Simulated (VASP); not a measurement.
# BN in VASP: notebook

The runs below take BN through single point, with PBE.

Program: VASP 6.6.1. These are calculated values, not measurements. Logs are shortened: lines on timing, memory, paths and dates and some standing lists are left out, and cuts for length are marked.

## 1. The cell of the first run

The cell holds a repeated cell, 12 atoms: a = 2.563 Å, b = 2.563 Å, c = 12.554 Å, α = 90.00°, β = 90.00°, γ = 120.00°.

## 2. Single point, PBE

INCAR reads:

```
SYSTEM = BN
PREC     = Accurate       ! precision mode
ENCUT    = 520            ! plane-wave cutoff, eV
EDIFF    = 1E-6           ! SCF threshold, eV
ISMEAR   = 0              ! smearing method
SIGMA    = 0.03           ! smearing width, eV
LREAL    = .FALSE.        ! projectors in reciprocal space
LASPH    = .TRUE.         ! aspherical terms in the spheres
NELM     = 120            ! most SCF steps
ALGO     = Normal         ! electronic algorithm
ISIF     = 2              ! what is computed and relaxed
LWAVE    = .FALSE.        ! write WAVECAR
LCHARG   = .FALSE.        ! write CHGCAR
GGA      = PE             ! functional
NBANDS   = 36             ! bands
GGA_COMPAT= .FALSE.
```

KPOINTS reads:

```
Automatic mesh
0
G
  12 12 4
  0 0 0
```

POSCAR reads:

```
BN
1.0
    2.5626608628     -0.0000000290      0.0000000000
   -1.2813304063      2.2193294230      0.0000000000
    0.0000000000      0.0000000000     12.5544241000
B N
6 6
Direct
    0.0000000000      0.0000000000     -0.0000000533
    0.3333333333      0.6666666667      0.1666666134
    0.6666666667      0.3333333333      0.3333332800
    0.0000000000      0.0000000000      0.4999999467
    0.3333333333      0.6666666667      0.6666666134
    0.6666666667      0.3333333333      0.8333332800
    0.0000000000      0.0000000000      0.1249999467
    0.3333333333      0.6666666667      0.2916666134
    0.6666666667      0.3333333333      0.4583332800
    0.0000000000      0.0000000000      0.6249999467
    0.3333333333      0.6666666667      0.7916666134
    0.6666666667      0.3333333333      0.9583332800
```

Potentials or basis: VASP PAW PBE potentials, release 64 (B, N).

Launch:

```
$ cat potpaw_PBE.64/B/POTCAR potpaw_PBE.64/N/POTCAR > POTCAR
$ mpirun -np 1 vasp_std > vasp.out
```

OUTCAR:

```text
SYSTEM = BN
   PREC = Accurate
   ENCUT = 520
   EDIFF = 1E-6
   ISMEAR = 0
   LREAL = .FALSE.
   LASPH = .TRUE.
   NELM = 120
   ISIF = 2
   GGA = PE

 ion  position               nearest neighbor table
   1  0.000  0.000  1.000-  12 1.57  12 1.57  12 1.57   7 1.57
   2  0.333  0.667  0.167-   7 1.57   7 1.57   7 1.57   8 1.57
   3  0.667  0.333  0.333-   8 1.57   8 1.57   8 1.57   9 1.57
   4  0.000  0.000  0.500-   9 1.57   9 1.57   9 1.57  10 1.57
   5  0.333  0.667  0.667-  10 1.57  10 1.57  10 1.57  11 1.57
   6  0.667  0.333  0.833-  11 1.57  11 1.57  11 1.57  12 1.57
   7  0.000  0.000  0.125-   2 1.57   2 1.57   2 1.57   1 1.57
   8  0.333  0.667  0.292-   3 1.57   3 1.57   3 1.57   2 1.57
   9  0.667  0.333  0.458-   4 1.57   4 1.57   4 1.57   3 1.57
  10  0.000  0.000  0.625-   5 1.57   5 1.57   5 1.57   4 1.57
  11  0.333  0.667  0.792-   6 1.57   6 1.57   6 1.57   5 1.57
  12  0.667  0.333  0.958-   1 1.57   1 1.57   1 1.57   6 1.57

  LATTYP: Found a hexagonal cell.
 ALAT       =     2.5626608628
 C/A-ratio  =     4.8989799166

  Lattice vectors:

 A1 = (   2.5626608628,  -0.0000000290,   0.0000000000)
 A2 = (  -1.2813304063,   2.2193294230,   0.0000000000)
 A3 = (   0.0000000000,   0.0000000000,  12.5544241000)

Analysis of symmetry for initial positions (statically):
=====================================================================
 Subroutine PRICEL returns following result:

  LATTYP: Found a face centered cubic cell.
 ALAT       =     3.6241499609

  Lattice vectors:

 A1 = (   1.2813304229,  -0.7397764839,   2.0924040171)
 A2 = (   0.0000000166,   1.4795529391,   2.0924040171)
 A3 = (  -1.2813304395,  -0.7397764551,   2.0924040158)

   6 primitive cells build up your supercell.

 Routine SETGRP: Setting up the symmetry group for a
 hexagonal supercell.

 Subroutine GETGRP returns: Found  6 space group operations
 (whereof  6 operations were pure point group operations)
 out of a pool of 24 trial point group operations.

The static configuration has the point symmetry C_3v.

Analysis of symmetry for dynamics (positions and initial velocities):
=====================================================================
 Subroutine PRICEL returns following result:

  LATTYP: Found a face centered cubic cell.
 ALAT       =     3.6241499609

  Lattice vectors:

 A1 = (   1.2813304229,  -0.7397764839,   2.0924040171)
 A2 = (   0.0000000166,   1.4795529391,   2.0924040171)
 A3 = (  -1.2813304395,  -0.7397764551,   2.0924040158)

   6 primitive cells build up your supercell.

 Routine SETGRP: Setting up the symmetry group for a
 hexagonal supercell.

 Subroutine GETGRP returns: Found  6 space group operations
 (whereof  6 operations were pure point group operations)
 out of a pool of 24 trial point group operations.

The dynamic configuration has the point symmetry C_3v.

 Subroutine INISYM returns: Found  6 space group operations
 (whereof  6 operations are pure point group operations),
 and found     6 'primitive' translations

----------------------------------------------------------------------------------------

                                     Primitive cell

  volume of cell :      11.9003

  direct lattice vectors                    reciprocal lattice vectors
     1.281330423 -0.739776484  2.092404017     0.390219404 -0.225293284  0.159306391
     0.000000017  1.479552939  2.092404017     0.000000005  0.450586558  0.159306391
    -1.281330440 -0.739776455  2.092404016    -0.390219409 -0.225293275  0.159306391

  length of vectors
     2.562661013  2.562661014  2.562661012     0.477919212  0.477919212  0.477919212

  position of ions in fractional coordinates (direct lattice)
     0.999999893  0.999999893  0.999999893
     0.249999893  0.249999893  0.249999893

  ion indices of the primitive-cell ions
   primitive index   ion index
                 1           1
                 2           7

----------------------------------------------------------------------------------------

 KPOINTS: Automatic mesh

Automatic generation of k-mesh.
 Grid dimensions read from file:
 generate k-points for:   12   12    4

 Generating k-lattice:

  Cartesian coordinates                     Fractional coordinates (reciprocal lattice)
     0.032518284  0.018774440  0.000000000     0.083333333  0.000000000  0.000000000
     0.000000000  0.037548880  0.000000000     0.000000000  0.083333333  0.000000000
     0.000000000  0.000000000  0.019913299     0.000000000  0.000000000  0.250000000

  Length of vectors
     0.037548880  0.037548880  0.019913299

  Shift w.r.t. Gamma in fractional coordinates (k-lattice)
     0.000000000  0.000000000  0.000000000

 Subroutine IBZKPT returns following result:
 ===========================================

 Found     69 irreducible k-points:

 Following reciprocal coordinates:
            Coordinates               Weight
  0.000000  0.000000  0.000000      1.000000
  0.083333  0.000000  0.000000      6.000000
  0.166667  0.000000  0.000000      6.000000
  0.250000  0.000000  0.000000      6.000000
  0.333333  0.000000  0.000000      6.000000
  0.416667  0.000000  0.000000      6.000000
[... 16 lines left out ...]
  0.166667  0.000000  0.250000      6.000000
  0.000000  0.166667  0.250000      6.000000
 [... further k-points ...]
   k-points           NKPTS =     69   k-points in BZ     NKDIM =     69   number of bands    NBANDS=     36
   number of dos      NEDOS =    301   number of ions     NIONS =     12
   total plane-waves  NPLWV =  38400
   dimension x,y,z NGX =    20 NGY =   20 NGZ =   96
   dimension x,y,z NGXF=    40 NGYF=   40 NGZF=  192
   ions per type =               6   6
   NGX,Y,Z   is equivalent  to a cutoff of  12.97, 12.97, 12.71 a.u.
   NGXF,Y,Z  is equivalent  to a cutoff of  25.95, 25.95, 25.42 a.u.
 SYSTEM =  BN
   PREC   = accura    normal or accurate (medium, high low for compatibility)
   ISTART =      0    job   : 0-new  1-cont  2-samecut
   ICHARG =      2    charge: 1-file 2-atom 10-const
   ISPIN  =      1    spin polarized calculation?
   LNONCOLLINEAR =      F non collinear calculations
   LSORBIT =      F    spin-orbit coupling
   LASPH  =      T    aspherical Exc in radial PAW
   ENCUT  =  520.0 eV  38.22 Ry    6.18 a.u.   4.76  4.76 23.34*2*pi/ulx,y,z
   NELM   =    120;   NELMIN=  2; NELMDL= -5     # of ELM steps
   EDIFF  = 0.1E-05   stopping-criterion for ELM
   LREAL  =      F    real-space projection
   EDIFFG = 0.1E-04   stopping-criterion for IOM
   NSW    =      0    number of steps for IOM
   IBRION =     -1    ionic relax: 0-MD 1-quasi-New 2-CG
   NFREE  =      0    steps in history (QN), initial steepest desc. (CG)
   ISIF   =      2    stress and relaxation
   ISYM   =      2    0-nonsym 1-usesym 2-fastsym
   POTIM  = 0.5000    time-step for ionic-motion
   TEBEG  =    0.0;   TEEND  =   0.0 temperature during run
   PSTRESS=    0.0 pullay stress
   NELECT =      48.0000    total number of electrons
   NUPDOWN=      -1.0000    fix difference up-down
   EMIN   =  10.00;   EMAX   =-10.00  energy-range for DOS
   EFERMI =   0.00;   METHOD = LEGACY
   ISMEAR =     0;   SIGMA  =   0.03  broadening in eV -4-tet -1-fermi 0-gaus
   EFERMI_NEDOS =   21; number of points for ismear=-14 and -15
   IALGO  =     38    algorithm
   IMIX   =      4    mixing-type and parameters
     AMIX     =   0.40;   BMIX     =  1.00
     AMIX_MAG =   1.60;   BMIX_MAG =  1.00
  volume/ion in A,a.u.               =       5.95        40.15
  Fermi-wavevector in a.u.,A,eV,Ry     =   1.434120  2.710093 27.983086  2.056699
  Thomas-Fermi vector in A             =   2.553563
   LORBIT       =      0    0 simple, 1 ext, 2 COOP (PROOUT), +10 PAW based schemes
   GGA     = PE    functional components
   LHFCALC =     F    Hartree Fock is set to
   AEXX    =    0.0000 exact exchange contribution
   IVDW    =     0    specifies the selected vdW correction
   LEPSILON=     F    determine dielectric tensor
   LRPA    =     F    only Hartree local field effects (RPA)
 non-spin polarized calculation
 Gauss-broadening in eV      SIGMA  =   0.03
  energy-cutoff  :      520.00
  volume of cell :       71.40
 maximum number of plane-waves:      1938
   NGX =  9   NGY =  9   NGZ = 47

 number of electron      47.9999993 magnetization

 Free energy of the ion-electron system (eV)
  ---------------------------------------------------
  ext. energy  EPLUGINS =         0.00000000
  ---------------------------------------------------
  free energy    TOTEN  =      -104.70593626 eV

  energy without entropy =     -104.70593626  energy(sigma->0) =     -104.70593626

 E-fermi :   7.5321     XC(G=0): -12.7846

 val. band max:        7.3096970004   @ k =   0.0000   0.0000   0.0000
 cond. band min:      11.7610947714   @ k =   0.5000   0.0000   0.0000
 fundamental gap:      4.4513977710
 Fermi energy:         7.5321056694

 k-point     1 :       0.0000    0.0000    0.0000
  band No.  band energies     occupation
      1     -12.8349      2.00000
      2     -12.1692      2.00000
      3     -12.1692      2.00000
      4     -10.3197      2.00000
      5     -10.3197      2.00000
      6      -8.6540      2.00000
[... 28 lines left out ...]
     35      17.1289      0.00000
     36      17.3599      0.00000

 k-point     2 :       0.0833    0.0000    0.0000
  band No.  band energies     occupation
      1     -12.6855      2.00000
      2     -12.0232      2.00000
      3     -12.0229      2.00000
      4     -10.1865      2.00000
      5     -10.1859      2.00000
      6      -8.5424      2.00000
[... 28 lines left out ...]
     35      17.5734      0.00000
     36      17.9092      0.00000

 k-point     3 :       0.1667    0.0000    0.0000
  band No.  band energies     occupation
      1     -12.2420      2.00000
      2     -11.5919      2.00000
      3     -11.5887      2.00000
      4      -9.7990      2.00000
      5      -9.7924      2.00000
      6      -8.2250      2.00000
[... 28 lines left out ...]
     35      18.5890      0.00000
     36      18.9630      0.00000

 k-point     4 :       0.2500    0.0000    0.0000
  band No.  band energies     occupation
      1     -11.5212      2.00000
      2     -10.8996      2.00000
      3     -10.8840      2.00000
      4      -9.2024      2.00000
      5      -9.1696      2.00000
      6      -7.7647      2.00000
[... 28 lines left out ...]
     35      18.7859      0.00000
     36      19.0584      0.00000

 k-point     5 :       0.3333    0.0000    0.0000
  band No.  band energies     occupation
      1     -10.5630      2.00000
      2     -10.0101      2.00000
      3      -9.9479      2.00000
      4      -8.5249      2.00000
      5      -8.3926      2.00000
      6      -7.3254      2.00000
[... 655 lines left out ...]
 k-point    22 :       0.0000    0.0833    0.2500
  band No.  band energies     occupation
      1     -12.6436      2.00000
      2     -12.3105      2.00000
      3     -11.6592      2.00000
      4     -10.7277      2.00000
      5      -9.6271      2.00000
      6      -8.6986      2.00000
[... 28 lines left out ...]
     35      17.6324      0.00000
     36      17.8678      0.00000

 k-point    23 :       0.1667    0.0000    0.2500
  band No.  band energies     occupation
      1     -12.2003      2.00000
      2     -11.8743      2.00000
      3     -11.2309      2.00000
      4     -10.3255      2.00000
      5      -9.2517      2.00000
      6      -8.3735      2.00000
[... 28 lines left out ...]
     35      18.2180      0.00000
     36      18.6198      0.00000

 k-point    24 :       0.0000    0.1667    0.2500
  band No.  band energies     occupation
      1     -12.2011      2.00000
      2     -11.8719      2.00000
      3     -11.2350      2.00000
      4     -10.3196      2.00000
      5      -9.2587      2.00000
      6      -8.3694      2.00000
[... 28 lines left out ...]
     35      18.7153      0.00000
     36      18.7500      0.00000

 [... further k-points ...]
[... 5 lines left out ...]
  --------------------------------------------------------------------------------------
  -------------------------------------------------------------------------------------
  Total        0.1818660      0.1818660      0.1816670     -0.0000000      0.0000000     -0.0000000
  in kB        4.0808661      4.0808661      4.0764006     -0.0000000      0.0000000     -0.0000000
  external PRESSURE =       4.0793776 kB  Pullay stress =       0.0000000 kB

 VOLUME and BASIS-vectors are now :
 -----------------------------------------------------------------------------
  energy-cutoff  :      520.00
  volume of cell :       71.40
      direct lattice vectors                 reciprocal lattice vectors
     2.562660863 -0.000000029  0.000000000     0.390219409  0.225293275  0.000000000
    -1.281330406  2.219329423  0.000000000     0.000000005  0.450586558  0.000000000
     0.000000000  0.000000000 12.554424100     0.000000000  0.000000000  0.079653196

 POSITION                                       TOTAL-FORCE (eV/Angst)
 -----------------------------------------------------------------------------------
      0.00000      0.00000     12.55442        -0.000000      0.000000     -0.000007
      0.00000      1.47955      2.09240        -0.000000      0.000000     -0.000007
      1.28133      0.73978      4.18481         0.000000      0.000000     -0.000007
      0.00000      0.00000      6.27721        -0.000000      0.000000     -0.000007
      0.00000      1.47955      8.36962        -0.000000      0.000000     -0.000007
      1.28133      0.73978     10.46202        -0.000000      0.000000     -0.000007
      0.00000      0.00000      1.56930         0.000000     -0.000000      0.000007
      0.00000      1.47955      3.66171         0.000000     -0.000000      0.000007
      1.28133      0.73978      5.75411         0.000000     -0.000000      0.000007
      0.00000      0.00000      7.84651         0.000000     -0.000000      0.000007
      0.00000      1.47955      9.93892         0.000000     -0.000000      0.000007
      1.28133      0.73978     12.03132         0.000000     -0.000000      0.000007
 -----------------------------------------------------------------------------------
    total drift:                               -0.000000      0.000000      0.000039

  FREE ENERGIE OF THE ION-ELECTRON SYSTEM (eV)
  ---------------------------------------------------
  free  energy   TOTEN  =      -104.7059362608 eV

  energy  without entropy=     -104.7059362608  energy(sigma->0) =     -104.70593626
```

Run time: 2.2 min. Hardware: 1 thread of Intel Xeon 8481C, shared host; peak memory 0.26 GiB.

What came out:

```yaml
Free_energy: -104.7059 eV
Pressure: 0.4 GPa
Band_gap_on_the_k_mesh: 4.45 eV
```

## 3. Single point, PBE

INCAR reads:

```
ALGO = Normal
EDIFF = 1E-6
ENCUT = 520
GGA = PE
GGA_COMPAT = F
ISIF = 2
ISMEAR = 0
LASPH = T
LCHARG = F
LREAL = F
LWAVE = F
NBANDS = 36
NELM = 120
PREC = Accurate
SIGMA = 0.03
```

KPOINTS reads:

```
k-points
0
Gamma
  12 12 4
```

POSCAR reads:

```
BN
1.0
    2.5626608687      0.0000000000      0.0000000000
   -1.2813303841      2.2193294034      0.0000000000
    0.0000000000      0.0000000000     12.5544241000
B N
6 6
Direct
    0.0000000000      0.0000000000      0.0000000000
    0.3333330000      0.6666670000      0.1666666134
    0.6666670000      0.3333330000      0.3333333067
    0.0000000000      0.0000000000      0.4999999200
    0.3333330000      0.6666670000      0.6666666134
    0.6666670000      0.3333330000      0.8333332267
    0.0000000000      0.0000000000      0.1250000000
    0.3333330000      0.6666670000      0.2916666134
    0.6666670000      0.3333330000      0.4583333067
    0.0000000000      0.0000000000      0.6249999200
    0.3333330000      0.6666670000      0.7916666134
    0.6666670000      0.3333330000      0.9583332267
```

Potentials or basis: VASP PAW PBE potentials, release 64 (B, N).

Launch:

```
$ cat potpaw_PBE.64/B/POTCAR potpaw_PBE.64/N/POTCAR > POTCAR
$ mpirun -np 1 vasp_std > vasp.out
```

Wall time 2 min (1 thread of Intel Xeon 8481C, shared host); peak memory 0.26 GiB.

It converged, with:

- Free energy: -104.7059 eV
- Pressure: 0.4 GPa
- Band gap on the k mesh: 4.45 eV

Levels at points of the mesh, in eV from the valence-band top:
```csv
k point,band 20,band 21,band 22,band 23,band 24,band 25,band 26,band 27,band 28,band 29
"(0.00, 0.00, 0.00)",-0.62,-0.62,0.00,0.00,0.00,8.78,8.78,8.78,9.28,9.28
"(0.50, 0.00, 0.00)",-3.70,-2.86,-2.86,-1.93,-1.93,4.45,6.21,6.21,8.82,8.82
"(0.00, 0.00, 0.50)",-0.91,-0.18,-0.18,-0.18,-0.18,8.98,8.98,9.06,9.06,9.06
"(0.50, 0.00, 0.50)",-3.63,-2.44,-2.44,-2.20,-2.20,5.01,5.01,7.52,7.52,9.66
```
